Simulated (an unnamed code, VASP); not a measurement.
**One calculation of NaH, two programs**

Contents of POSCAR:

```
NaH
1.0
    0.0000000000      2.3975122917      2.3975122917
    2.3975122917      0.0000000000      2.3975122917
    2.3975122917      2.3975122917      0.0000000000
Na H
1 1
Direct
    0.0000000000      0.0000000000      0.0000000000
    0.5000000000      0.5000000000      0.5000000000
```

File INCAR.step1:

```
SYSTEM = NaH
  PREC = Accurate
  ENCUT = 550
  ISMEAR = 1
  SIGMA = 0.5
  LREAL = .FALSE.
  LASPH = .TRUE.
  NELM = 120
  NBANDS = 11
  GGA = PE
  ALGO = Normal
  EDIFF = 1E-5
  LWAVE = .TRUE.
  LCHARG = .FALSE.
  GGA_COMPAT = .FALSE.
```

File INCAR.step2:

```
SYSTEM = NaH
  PREC = Accurate
  ENCUT = 550
  EDIFF = 1E-6
  ISMEAR = 1
  SIGMA = 0.5
  LREAL = .FALSE.
  LASPH = .TRUE.
  NELM = 120
  ALGO = Normal
  ISIF = 2
  LWAVE = .FALSE.
  LCHARG = .FALSE.
  METAGGA = R2SCAN
  LMIXTAU = .TRUE.
  NBANDS = 11
  ISTART = 1
  GGA_COMPAT = .FALSE.
```

The input KPOINTS:

```
regular mesh
0
G
  6 6 6
  0 0 0
```

Input for the unnamed code:

```yaml
crystal:
  lattice:
    - [0.0, 2.3975122917, 2.3975122917]
    - [2.3975122917, 0.0, 2.3975122917]
    - [2.3975122917, 2.3975122917, 0.0]
  atoms:
    - { symbol: Na, position: [0.0, 0.0, 0.0] }
    - { symbol: H, position: [0.5, 0.5, 0.5] }
kpoints:
  mp_grid: { grid: [6, 6, 6] }
hamiltonian:
  xc: r2scan
scf:
  occupations: { method: cold, width: 0.5 }
  n_extra_bands: 4
output:
  forces: true
  stress: true
  eigenvalues: true
```

Alike in both runs: task single point; functional r2SCAN; k mesh 6 × 6 × 6; no spin polarisation.

```csv
,VASP,unnamed code
version,VASP 6.6.1,unnamed code
potentials or method,"VASP PAW PBE potentials, release 64 (Na_pv, H)",plane waves
plane-wave cutoff (eV),550,500
occupations,"methfessel-paxton of order 1, width 0.5 eV","cold, width 0.5 eV"
valence electrons in the cell,8,10
```

VASP gave:

```
gap on the k mesh at the Fermi level (eV) : 4.46
pressure (GPa)                            : -0.3
```

Q: Estimate the unnamed code's values.

A: gap on the k mesh at the Fermi level (eV): 4.44; pressure (GPa): 0.0.

VASP's potentials were made for PBE, not for r2SCAN. VASP's potentials hold 8 valence electrons a cell and the unnamed code's 10, so a difference there can come from the potentials and not from the codes.

Cost of the runs:

- unnamed code: 2.8 s of wall time on 4 threads (processor not recorded), started by `dft run input.yaml --threads 4 --pin off --max-ram 3686MiB --backend cpu --events-out ev --progress --plain --runs-dir out`.

Each run was timed once on a shared host, so it is rough. A run may also have computed things that aren't shown. The unnamed code was a development build.
